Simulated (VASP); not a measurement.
## Na2Bi: single point with PBE

The system is Na2Bi.

```
Na Bi
1.0
     5.30282    0.00000    0.00000
    -2.65141    4.59238    0.00000
     0.00000    0.00000    3.48730
Na Bi
2 1
Direct
  0.33333 0.66667 0.50000
  0.66667 0.33333 0.50000
  0.00000 0.00000 0.00000
```

```json
{"Program": "VASP 6.6.1", "Task": "single point", "Functional": "PBE", "Potentials or basis": "VASP PAW PBE potentials, release 64 (Na_pv, Bi_d)", "Cutoff": "500 eV", "k mesh": "12 × 12 × 14", "Occupations": "gaussian, width 0.1 eV", "Spin": "no spin polarisation"}
```

```
Pressure               : 0.0 GPa
Band gap on the k mesh : zero (an odd number of electrons rules out a gap without spin polarisation)
```

Levels at points of the mesh, in eV from the Fermi level:
| k point | band 11 | band 12 | band 13 | band 14 | band 15 | band 16 | band 17 | band 18 |
| --- | --- | --- | --- | --- | --- | --- | --- | --- |
| (0.00, 0.00, 0.00) | -22.02 | -10.86 | -1.23 | -1.23 | -0.41 | 2.82 | 2.82 | 3.38 |
| (0.50, 0.00, 0.00) | -22.02 | -10.67 | -3.50 | -1.74 | 0.65 | 3.61 | 5.38 | 5.91 |
| (0.00, 0.00, 0.50) | -22.02 | -9.43 | -3.56 | 0.52 | 0.52 | 2.18 | 3.98 | 4.87 |
| (0.50, 0.00, 0.50) | -22.01 | -9.31 | -3.09 | -1.38 | 0.00 | 1.38 | 3.13 | 3.79 |

Run time: 3.3 min on 1 thread of Oxide Virtual Turin-like Processor, on a shared host, peak memory 0.33 GiB.

Caveat: spin-orbit coupling is left out, which moves the levels of the heavy elements.
